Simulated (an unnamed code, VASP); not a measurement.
KBr3 in VASP and in the unnamed code

INCAR

```
PREC = Accurate
ENCUT = 600
EDIFF = 1E-7
ISMEAR = 0
SIGMA = 0.02
LREAL = False
LASPH = True
NELM = 100
ALGO = Normal
ISIF = 3
LWAVE = False
LCHARG = False
GGA = PE
IBRION = 2
NSW = 100
EDIFFG = -0.01
```

Contents of KPOINTS:

```
Automatic mesh
0
Gamma
  6 6 4
```

The input POSCAR:

```
KBr3
1.0
    5.4426647893      0.0000000000      0.0000000000
    0.0000000000      5.4426647893      0.0000000000
    0.0000000000      0.0000000000     11.0333716895
K Br
1 3
Direct
    0.0000000000      0.0000000000      0.5000000000
    0.0000000000      0.0000000000      0.0000000000
    0.0000000000      0.0000000000      0.2313357447
    0.0000000000      0.0000000000      0.7686642553
```

Input for the unnamed code:

```yaml
crystal:
  lattice:
    - [5.4426647893, 0.0, 0.0]
    - [0.0, 5.4426647893, 0.0]
    - [0.0, 0.0, 11.0333716895]
  atoms:
    - { symbol: K, position: [0.0, 0.0, 0.5] }
    - { symbol: Br, position: [0.0, 0.0, 0.0] }
    - { symbol: Br, position: [0.0, 0.0, 0.2313357447] }
    - { symbol: Br, position: [0.0, 0.0, 0.7686642553] }
basis:
  ecutwfc: 420
kpoints:
  mp_grid: { grid: [6, 6, 4] }
hamiltonian:
  xc: pbe
scf:
  occupations: { method: gaussian, width: 0.02 }
output:
  forces: true
  stress: true
  eigenvalues: true
relax:
  adjacent_minimum: "off"
  f_tol: 0.01
  max_steps: 80
  cell: { stress_tol: 0.05 }
```

Alike in both runs: task relaxation of cell and atoms; functional PBE; k mesh 6 × 6 × 4; occupations gaussian, width 0.02 eV; no spin polarisation.

```csv
,VASP,unnamed code
version,VASP 6.6.1,unnamed code
potentials or method,"VASP PAW PBE potentials, release 64 (K_sv, Br), cutoff 600 eV","scalar-relativistic, plane waves, PAW"
valence electrons in the cell,30,30
```

```tsv
	VASP	unnamed code	unnamed code less VASP
gap on the k mesh at the Fermi level, each at its own relaxed structure (eV)	1.99	1.97	-0.014
relaxed volume (Å³/atom)	197.98	165.19	-32.796
relaxed cell length with the largest relative difference (Å)	8.433	7.712	-0.7209
```

One of these differences is far larger than is usual between the two programs; its cause wasn't traced.

Noted on VASP's run: the volume moved by over 15 %.

Cost of the runs:

|  | VASP | unnamed code |
| --- | --- | --- |
| wall time | not given | 7.0 min |
| run on | 1 core | 1 thread |
| processor | Intel Xeon 6975P-C (Granite Rapids) | AMD EPYC 7R43 (Zen 3) |
| launch command | `mpirun -np 1 vasp_std > vasp.out` | `dft run input.yaml --threads 1 --pin off --max-ram 2048MiB --backend cpu --events-out ev --progress --plain --runs-dir out` |

Each run was timed once on a host shared with other jobs, which can slow it. The unnamed code's time covers its whole relaxation, of 17 steps. The unnamed code was a development build.
